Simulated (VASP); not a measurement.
# Re3Pb (Pm-3m) in VASP: relaxation of cell and atoms with PBE

Aim: the relaxation of cell and atoms of Re3Pb with PBE.

Program: VASP 6.6.1. These are calculated values, not measurements. Logs are shortened: lines on timing, memory, paths and dates and some standing lists are left out, and cuts for length are marked.

## 1. The cell of the first run

The structure is cubic, space group Pm-3m (No. 221). The conventional cell has a = 4.013 Å, b = 4.013 Å, c = 4.013 Å, α = 90.00°, β = 90.00°, γ = 90.00°. Within 3.7 Å of Pb (site symmetry m-3m) lie 12 Re at 2.84 Å. Re (site symmetry 4/mmm) has 4 Pb at 2.84 Å and 8 Re at 2.84 Å within 3.7 Å.

## 2. Relaxation of cell and atoms, PBE

Contents of INCAR:

```
PREC = Accurate
ENCUT = 600
EDIFF = 1E-7
ISMEAR = -1
SIGMA = 0.1
LREAL = F
LASPH = T
NELM = 120
ALGO = Normal
ISIF = 3
LWAVE = F
LCHARG = F
GGA = PE
IBRION = 2
NSW = 60
EDIFFG = -0.01
GGA_COMPAT = F
NELMIN = 4
```

Contents of KPOINTS:

```
regular mesh
0
Gamma
  5 5 5
```

Contents of POSCAR:

```
Re3Pb
1.0
    4.0133130000      0.0000000000      0.0000000000
    0.0000000000      4.0133130000      0.0000000000
    0.0000000000      0.0000000000      4.0133130000
Pb Re
1 3
Direct
    0.0000000000      0.0000000000      0.0000000000
    0.0000000000      0.5000000000      0.5000000000
    0.5000000000      0.0000000000      0.5000000000
    0.5000000000      0.5000000000      0.0000000000
```

Potentials or basis: VASP PAW PBE potentials, release 64 (Pb_d, Re).

Run with:

```
$ cat potpaw_PBE.64/Pb_d/POTCAR potpaw_PBE.64/Re/POTCAR > POTCAR
$ mpirun -np 1 vasp_std > vasp.out
```

OUTCAR:

```text
PREC = Accurate
   ENCUT = 600
   EDIFF = 1E-7
   ISMEAR = -1
   LREAL = F
   LASPH = T
   NELM = 120
   ISIF = 3
   GGA = PE
   IBRION = 2
   NSW = 60
   EDIFFG = -0.01
   NELMIN = 4

 ion  position               nearest neighbor table
   1  0.000  0.000  0.000-   2 2.84   3 2.84   4 2.84   2 2.84   3 2.84   2 2.84   4 2.84   2 2.84
                             3 2.84   4 2.84   3 2.84   4 2.84
   2  0.000  0.500  0.500-   1 2.84   3 2.84   4 2.84   1 2.84   4 2.84   1 2.84   3 2.84   1 2.84
                             3 2.84   4 2.84   4 2.84   3 2.84
   3  0.500  0.000  0.500-   1 2.84   2 2.84   4 2.84   1 2.84   4 2.84   2 2.84   4 2.84   4 2.84
                             1 2.84   2 2.84   1 2.84   2 2.84
   4  0.500  0.500  0.000-   1 2.84   2 2.84   3 2.84   2 2.84   3 2.84   1 2.84   3 2.84   3 2.84
                             1 2.84   2 2.84   2 2.84   1 2.84

  LATTYP: Found a simple cubic cell.
 ALAT       =     4.0133130000

  Lattice vectors:

 A1 = (   4.0133130000,   0.0000000000,   0.0000000000)
 A2 = (   0.0000000000,   4.0133130000,   0.0000000000)
 A3 = (   0.0000000000,   0.0000000000,   4.0133130000)

Analysis of symmetry for initial positions (statically):
=====================================================================
 Subroutine PRICEL returns:
 Original cell was already a primitive cell.

 Routine SETGRP: Setting up the symmetry group for a
 simple cubic supercell.

 Subroutine GETGRP returns: Found 48 space group operations
 (whereof 48 operations were pure point group operations)
 out of a pool of 48 trial point group operations.

The static configuration has the point symmetry O_h .

Analysis of symmetry for dynamics (positions and initial velocities):
=====================================================================
 Subroutine PRICEL returns:
 Original cell was already a primitive cell.

 Routine SETGRP: Setting up the symmetry group for a
 simple cubic supercell.

 Subroutine GETGRP returns: Found 48 space group operations
 (whereof 48 operations were pure point group operations)
 out of a pool of 48 trial point group operations.

The dynamic configuration has the point symmetry O_h .

 Subroutine INISYM returns: Found 48 space group operations
 (whereof 48 operations are pure point group operations),
 and found     1 'primitive' translations

----------------------------------------------------------------------------------------

                                     Primitive cell

  volume of cell :      64.6412

  direct lattice vectors                    reciprocal lattice vectors
     4.013313000  0.000000000  0.000000000     0.249170698  0.000000000  0.000000000
     0.000000000  4.013313000  0.000000000     0.000000000  0.249170698  0.000000000
     0.000000000  0.000000000  4.013313000     0.000000000  0.000000000  0.249170698

  length of vectors
     4.013313000  4.013313000  4.013313000     0.249170698  0.249170698  0.249170698

  position of ions in fractional coordinates (direct lattice)
     0.000000000  0.000000000  0.000000000
     0.000000000  0.500000000  0.500000000
     0.500000000  0.000000000  0.500000000
     0.500000000  0.500000000  0.000000000

  ion indices of the primitive-cell ions
   primitive index   ion index
                 1           1
                 2           2
                 3           3
                 4           4

----------------------------------------------------------------------------------------

 KPOINTS: regular mesh

Automatic generation of k-mesh.
 Grid dimensions read from file:
 generate k-points for:    5    5    5

 Generating k-lattice:

  Cartesian coordinates                     Fractional coordinates (reciprocal lattice)
     0.049834140  0.000000000  0.000000000     0.200000000  0.000000000  0.000000000
     0.000000000  0.049834140  0.000000000     0.000000000  0.200000000  0.000000000
     0.000000000  0.000000000  0.049834140     0.000000000  0.000000000  0.200000000

  Length of vectors
     0.049834140  0.049834140  0.049834140

  Shift w.r.t. Gamma in fractional coordinates (k-lattice)
     0.000000000  0.000000000  0.000000000

 Subroutine IBZKPT returns following result:
 ===========================================

 Found     10 irreducible k-points:

 Following reciprocal coordinates:
            Coordinates               Weight
  0.000000  0.000000  0.000000      1.000000
  0.200000  0.000000  0.000000      6.000000
  0.400000  0.000000  0.000000      6.000000
  0.200000  0.200000  0.000000     12.000000
  0.400000  0.200000  0.000000     24.000000
  0.400000  0.400000  0.000000     12.000000
  0.200000  0.200000  0.200000      8.000000
  0.400000  0.200000  0.200000     24.000000
  0.400000  0.400000  0.200000     24.000000
  0.400000  0.400000  0.400000      8.000000
   k-points           NKPTS =     10   k-points in BZ     NKDIM =     10   number of bands    NBANDS=     21
   number of dos      NEDOS =    301   number of ions     NIONS =      4
   total plane-waves  NPLWV =  32768
   dimension x,y,z NGX =    32 NGY =   32 NGZ =   32
   dimension x,y,z NGXF=    64 NGYF=   64 NGZF=   64
   ions per type =               1   3
   NGX,Y,Z   is equivalent  to a cutoff of  13.26, 13.26, 13.26 a.u.
   NGXF,Y,Z  is equivalent  to a cutoff of  26.51, 26.51, 26.51 a.u.
 SYSTEM =  unknown system
   PREC   = accura    normal or accurate (medium, high low for compatibility)
   ISTART =      0    job   : 0-new  1-cont  2-samecut
   ICHARG =      2    charge: 1-file 2-atom 10-const
   ISPIN  =      1    spin polarized calculation?
   LNONCOLLINEAR =      F non collinear calculations
   LSORBIT =      F    spin-orbit coupling
   LASPH  =      T    aspherical Exc in radial PAW
   ENCUT  =  600.0 eV  44.10 Ry    6.64 a.u.   8.02  8.02  8.02*2*pi/ulx,y,z
   NELM   =    120;   NELMIN=  4; NELMDL= -5     # of ELM steps
   EDIFF  = 0.1E-06   stopping-criterion for ELM
   LREAL  =      F    real-space projection
   EDIFFG = -.1E-01   stopping-criterion for IOM
   NSW    =     60    number of steps for IOM
   IBRION =      2    ionic relax: 0-MD 1-quasi-New 2-CG
   NFREE  =      1    steps in history (QN), initial steepest desc. (CG)
   ISIF   =      3    stress and relaxation
   ISYM   =      2    0-nonsym 1-usesym 2-fastsym
   POTIM  = 0.5000    time-step for ionic-motion
   TEBEG  =    0.0;   TEEND  =   0.0 temperature during run
   PSTRESS=    0.0 pullay stress
   NELECT =      35.0000    total number of electrons
   NUPDOWN=      -1.0000    fix difference up-down
   EMIN   =  10.00;   EMAX   =-10.00  energy-range for DOS
   EFERMI =   0.00;   METHOD = LEGACY
   ISMEAR =    -1;   SIGMA  =   0.10  broadening in eV -4-tet -1-fermi 0-gaus
   EFERMI_NEDOS =   21; number of points for ismear=-14 and -15
   IALGO  =     38    algorithm
   IMIX   =      4    mixing-type and parameters
     AMIX     =   0.40;   BMIX     =  1.00
     AMIX_MAG =   1.60;   BMIX_MAG =  1.00
  volume/ion in A,a.u.               =      16.16       109.06
  Fermi-wavevector in a.u.,A,eV,Ry     =   1.334324  2.521506 24.224075  1.780419
  Thomas-Fermi vector in A             =   2.463114
   LORBIT       =      0    0 simple, 1 ext, 2 COOP (PROOUT), +10 PAW based schemes
   GGA     = PE    functional components
   LHFCALC =     F    Hartree Fock is set to
   AEXX    =    0.0000 exact exchange contribution
   IVDW    =     0    specifies the selected vdW correction
   LEPSILON=     F    determine dielectric tensor
   LRPA    =     F    only Hartree local field effects (RPA)
 conjugate gradient relaxation of ions
 non-spin polarized calculation
  energy-cutoff  :      600.00
  volume of cell :       64.64
 maximum number of plane-waves:      2188
   NGX = 17   NGY = 17   NGZ = 17

--------------------------------------- Ionic step        1  -------------------------------------------

 number of electron      35.0000002 magnetization

 Free energy of the ion-electron system (eV)
  ---------------------------------------------------
  ext. energy  EPLUGINS =         0.00000000
  ---------------------------------------------------
  free energy    TOTEN  =       -36.07648018 eV

  energy without entropy =      -35.85795686  energy(sigma->0) =      -35.96721852

------------------------ aborting loop because EDIFF is reached ----------------------------------------

  FORCE on cell =-STRESS in cart. coord.  units (eV):
  Direction    XX          YY          ZZ          XY          YZ          ZX
  --------------------------------------------------------------------------------------
  -------------------------------------------------------------------------------------
  Total        4.8964004      4.8964004      4.8964004     -0.0000000      0.0000000     -0.0000000
  in kB      121.3607935    121.3607935    121.3607935     -0.0000000      0.0000000     -0.0000000
  external PRESSURE =     121.3607935 kB  Pullay stress =       0.0000000 kB
[... 99 lines left out ...]
  energy  without entropy=      -35.9504396782  energy(sigma->0) =      -36.06627207

--------------------------------------- Ionic step        4  -------------------------------------------

 number of electron      35.0000002 magnetization

 Free energy of the ion-electron system (eV)
  ---------------------------------------------------
  ext. energy  EPLUGINS =         0.00000000
  ---------------------------------------------------
  free energy    TOTEN  =       -36.18238144 eV

  energy without entropy =      -35.95136772  energy(sigma->0) =      -36.06687458

 E-fermi :   9.0799     XC(G=0): -13.0429

 val. band max:        9.0223874675   @ k =   0.4000   0.0000   0.0000
 cond. band min:       9.0926604681   @ k =   0.2000   0.2000   0.2000
 fundamental gap:      0.0702730006
 Fermi energy:         9.0799041822

 k-point     1 :       0.0000    0.0000    0.0000
  band No.  band energies     occupation
      1      -8.4334      2.00000
      2      -8.4334      2.00000
      3      -8.3917      2.00000
      4      -8.3917      2.00000
      5      -8.3917      2.00000
      6      -3.5252      2.00000
[... 260 lines left out ...]
  FREE ENERGIE OF THE ION-ELECTRON SYSTEM (eV)
  ---------------------------------------------------
  free  energy   TOTEN  =       -36.1823814448 eV

  energy  without entropy=      -35.9513677217  energy(sigma->0) =      -36.06687458

 reached required accuracy - stopping structural energy minimisation
```

It took 2.7 min on 1 thread of Intel Xeon 8481C, shared host; peak memory 0.2 GiB.

Results:

```
Free energy                           : -36.1824 eV
Relaxed volume                        : 16.89 Å³/atom
Relaxed cell                          : a = 4.073 Å, b = 4.073 Å, c = 4.073 Å, α = 90.00°, β = 90.00°, γ = 90.00°
Space group after relaxing (to 0.1 Å) : Pm-3m (No. 221)
Energy gained by relaxing             : 26.5 meV/atom
Ionic steps                           : 4
Pressure after relaxing               : 0.0 GPa
Band gap on the k mesh                : zero (an odd number of electrons rules out a gap without spin polarisation)
```

Step by step:
```tsv
step	energy change (eV)	largest force (eV/Å)	pressure (GPa)	volume (Å³)
1	0.0000	0.0000	12.14	64.64
2	0.6433	0.0000	-22.88	76.78
3	-0.1056	0.0000	-0.56	67.72
4	-0.1059	0.0000	-0.04	67.58
```

Final structure:
```
CELL_PARAMETERS angstrom
4.07318 0.00000 0.00000
0.00000 4.07318 0.00000
0.00000 0.00000 4.07318
ATOMIC_POSITIONS crystal
Pb 0.00000 0.00000 0.00000
Re 0.00000 0.50000 0.50000
Re 0.50000 0.00000 0.50000
Re 0.50000 0.50000 0.00000
```

Caveat: spin-orbit coupling is left out, which moves the levels of the heavy elements.

The gap in the log of VASP goes by the Fermi energy; the results here count the filled bands.